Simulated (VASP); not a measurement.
Set up this calculation in VASP 6.6.1, as the native input.

```yaml
Task: single point
Functional: PBEsol
Potentials_or_basis: VASP PAW PBE potentials, release 64 (C, H)
Cutoff: 520 eV
k_mesh: 1 × 1 × 1
Occupations: fermi-dirac, width 0.05 eV
Spin: no spin polarisation
Dipole_correction: no
Further_INCAR_settings: LREAL = Auto; ALGO = Normal; EDIFF = 1e-07; NBANDS = 58
```

The structure of H4C lies in POSCAR:

```
H4C
1.0
    7.9581140000      0.0000000000      0.0000000000
    0.0000000000      7.9581140000      0.0000000000
    0.0000000000      0.0000000000      7.9581140000
C H
8 32
Direct
    0.2713708298      0.6919101687      0.2534771430
    0.3551218291      0.0412409272      0.9057422399
    0.9326204676      0.5295098814      0.9408133636
    0.6752479293     -0.0574884954      0.4505087512
    0.4148847327      0.4692443461      0.7193538570
    0.6455047012      0.4508982907      0.3449561039
    0.9020604631      0.9438919824      0.9740373159
    1.0229308100      0.2389385224      0.5410452778
    0.2752410936      0.5522916611      0.2261214152
    0.1392164023      0.7280996477      0.2913504381
    0.2784076730      0.7504290589      0.1286360060
    0.3444409065      0.7595392577      0.3455215645
    0.4442258555      0.1561048258      0.9087077667
    0.3901552554     -0.0264384250      1.0231569942
    0.4216576943     -0.0079164485      0.8009184086
    0.2196374669      0.0896820528      0.8826840128
    0.8206969641      0.5550812667      1.0238858101
    1.0030517281      0.4091170345      0.9486418516
    1.0287864688      0.6091267353      0.9971709377
    0.9041463844      0.5478182393      0.8098778178
    0.7900113017     -0.0450734935      0.5111889576
    0.6558212159     -0.2100246365      0.4562764494
    0.6867330626     -0.0567219821      0.3075226115
    0.5699465979      0.0039079611      0.5044034303
    0.4580607918      0.5524047532      0.8306113735
    0.4776005973      0.3481855123      0.7395722152
    0.4314715773      0.4997792190      0.5896120614
    0.3022826765      0.4293228270      0.7778224841
    0.5592782411      0.5474035682      0.3097593224
    0.6265680537      0.3403570243      0.2672115529
    0.6087623274      0.4375534203      0.4780278342
    0.7951381445      0.4646327007      0.3357579447
    0.8158465687      0.9074511876      0.8773058541
    0.8309632157      1.0618219342      0.9672140912
    1.0313498902      0.9473727066      0.9204693474
    0.8890548690      0.8540340086      1.0792758184
    1.1384355640      0.2515545769      0.6461706882
    1.0115964662      0.0950350799      0.5456694890
    1.0855461482      0.2890885956      0.4066918368
    0.8916057247      0.3014533343      0.5688785056
```

One way to write it, as run:

INCAR

```
PREC = Accurate ; ENCUT = 520
EDIFF = 1E-7 ; ISMEAR = -1
SIGMA = 0.05 ; LREAL = Auto
LASPH = T ; NELM = 60
ALGO = Normal ; ISIF = 2
LWAVE = F ; LCHARG = T
GGA = PS ; LELF = T
LVHAR = T ; NBANDS = 58
```

KPOINTS

```
Automatic mesh
0
Gamma
  1 1 1
```

Potentials or basis: VASP PAW PBE potentials, release 64 (C, H).

Run with:

```console
$ cat potpaw_PBE.64/C/POTCAR potpaw_PBE.64/H/POTCAR > POTCAR
$ mpirun -np 1 vasp_gam > vasp.out
```

It gave:

```yaml
Pressure: -1.4 GPa
Largest_force: 5.792 eV/Å
Band_gap_on_the_k_mesh: 6.20 eV
```

Caveat: the k points lie up to 0.79 Å⁻¹ apart; the PAW data sets were made with another functional, which shifts forces and pressure a little.

Wall time 100 s on 1 thread of Intel Xeon 8259CL, on a shared host, peak memory 0.45 GiB.
